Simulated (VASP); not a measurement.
Wanted: the native input for a VASP 6.6.1 run.

```yaml
Task: single point
Functional: r2SCAN
Dispersion: rVV10
Potentials_or_basis: VASP PAW PBE potentials, release 64 (Ti_sv, N)
Cutoff: 660 eV
k_mesh: 18 × 18 × 18
Occupations: gaussian, width 0.1 eV
Spin: no spin polarisation
Dipole_correction: no
Further_INCAR_settings: ALGO = Normal; EDIFF = 1e-06; NBANDS = 16
```

The system is TiN.

```xyz
2
Lattice="0.0000 2.1128 2.1128 2.1128 0.0000 2.1128 2.1128 2.1128 0.0000" Properties=species:S:1:pos:R:3 pbc="T T T"
Ti    0.0000    0.0000    0.0000
N     2.1128    2.1128    2.1128
```

One way to write it, as run:

POSCAR

```
TiN
1.0
    0.0000000000      2.1127902462      2.1127902462
    2.1127902462      0.0000000000      2.1127902462
    2.1127902462      2.1127902462      0.0000000000
Ti N
1 1
Direct
    0.0000000000      0.0000000000      0.0000000000
    0.5000000000      0.5000000000      0.5000000000
```

INCAR.step1

```
SYSTEM = TiN
PREC = Accurate
ENCUT = 660
ISMEAR = 0
SIGMA = 0.1
LREAL = .FALSE.
LASPH = .TRUE.
NELM = 120
NBANDS = 16
GGA = PE
ALGO = Normal
EDIFF = 1E-5
LWAVE = .TRUE.
LCHARG = .FALSE.
GGA_COMPAT = .FALSE.
```

INCAR.step2

```
SYSTEM = TiN
PREC = Accurate
ENCUT = 660
EDIFF = 1E-6
ISMEAR = 0
SIGMA = 0.1
LREAL = .FALSE.
LASPH = .TRUE.
NELM = 120
ALGO = Normal
ISIF = 2
LWAVE = .FALSE.
LCHARG = .FALSE.
METAGGA = R2SCAN
LMIXTAU = .TRUE.
LUSE_VDW = .TRUE.
IVDW_NL = 2
BPARAM = 11.95
CPARAM = 0.0093
NBANDS = 16
ISTART = 1
GGA_COMPAT = .FALSE.
```

KPOINTS

```
regular mesh
0
G
  18 18 18
  0 0 0
```

Potentials or basis: VASP PAW PBE potentials, release 64 (Ti_sv, N).

Launch:

```sh
$ cat potpaw_PBE.64/Ti_sv/POTCAR potpaw_PBE.64/N/POTCAR > POTCAR
$ cp INCAR.step1 INCAR
$ mpirun -np 1 vasp_std > vasp.out
$ cp INCAR.step2 INCAR
$ mpirun -np 1 vasp_std > vasp.out
```

Results of the run:

The pressure is 1.5 GPa and the band gap on the k mesh is zero (an odd number of electrons rules out a gap without spin polarisation).

Caveat: the PAW data sets were made with another functional, which shifts forces and pressure a little; an odd number of electrons without spin polarisation forces a metal; a magnetic or distorted state may lie lower.

Wall time 11 min on 1 thread of Intel Xeon 8481C (shared host), peak memory 0.31 GiB.
